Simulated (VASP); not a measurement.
Set up this calculation in VASP 6.6.1, as the native input.

```yaml
Task: single point
Functional: PBE
Potentials_or_basis: VASP PAW PBE potentials, release 64 (V_sv, Mo_sv, N)
Cutoff: 520 eV
k_mesh: 12 × 12 × 10
Occupations: gaussian, width 0.1 eV
Spin: collinear spin
Starting_moments: "[2.94, -0.22, 0.0, 0.0] μB"
Dipole_correction: no
Further_INCAR_settings: ALGO = Normal; EDIFF = 1e-06; NBANDS = 30
```

The structure of VMoN2 lies in POSCAR:

```
VMoN2
1.0
    3.6566877272      0.0000000000      0.0000000000
   -1.8283438636      3.1667844655      0.0000000000
    0.0000000000      0.0000000000      5.1733619090
V Mo N
1 1 2
Direct
    0.0000000000      0.0000000000      0.0000000000
    0.0000000000      0.0000000000      0.5000000000
    0.3333333333      0.6666666667      0.5000000000
    0.6666666667      0.3333333333      0.5000000000
```

The cell was generated, and may not be a known phase.

One way to write it, as run:

INCAR

```
  ALGO = Normal
  EDIFF = 1E-6
  ENCUT = 520
  GGA = PE
  ISIF = 2
  ISMEAR = 0
  ISPIN = 2
  LASPH = T
  LCHARG = F
  LMAXMIX = 4
  LORBIT = 11
  LREAL = F
  LWAVE = F
  MAGMOM = 2.94 -0.22 0 0
  NBANDS = 30
  NELM = 150
  PREC = Accurate
  SIGMA = 0.1
```

KPOINTS

```
k-points
0
Gamma
  12 12 10
```

Potentials or basis: VASP PAW PBE potentials, release 64 (V_sv, Mo_sv, N).

Command:

```console
$ cat potpaw_PBE.64/V_sv/POTCAR potpaw_PBE.64/Mo_sv/POTCAR potpaw_PBE.64/N/POTCAR > POTCAR
$ mpirun -np 1 vasp_std > vasp.out
```

Results of the run:

- Pressure: 0.2 GPa
- Net moment: 3.13 μB per cell
- Site moments: V +2.69; Mo -0.38; N +0.07 μB
- Valence electrons inside the program's atomic spheres: V 11.36; Mo 12.56; N 3.57

Wall time 12 min on 1 thread of Intel Xeon 8481C, with other jobs on the host, peak memory 0.43 GiB.
